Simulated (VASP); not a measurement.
**Mg2Si: single point with PBE**

Crystal: Mg2Si.

```
Mg Si
1.0
     0.00000    3.16897    3.16897
     3.16897    0.00000    3.16897
     3.16897    3.16897    0.00000
Mg Si
2 1
Direct
  0.25000 0.25000 0.25000
  0.75000 0.75000 0.75000
  0.00000 0.00000 0.00000
```

| Quantity | Value |
| --- | --- |
| Program | VASP 6.6.1 |
| Task | single point |
| Functional | PBE |
| Potentials or basis | VASP PAW PBE potentials, release 64 (Mg, Si) |
| Cutoff | 600 eV |
| k mesh | 6 × 6 × 6, shifted |
| Occupations | gaussian, width 0.01 eV |
| Spin | no spin polarisation |

```yaml
Pressure: 0.6 GPa
Band_gap_on_the_k_mesh: 0.44 eV (least direct gap 2.00 eV)
```

Levels at points of the mesh, in eV from the valence-band top:
```tsv
k point	band 2	band 3	band 4	band 5	band 6	band 7
(0.00, 0.00, 0.08)	-0.55	0.00	0.00	2.20	2.79	2.79
```

It took 3.8 min on 1 thread of Intel Xeon 8259CL, on a shared host, peak memory 0.52 GiB.

Caveat: semilocal functionals underestimate gaps, and a narrow one can read as zero; a shifted mesh leaves out Γ, where band edges can lie. A k mesh can miss the band edges.
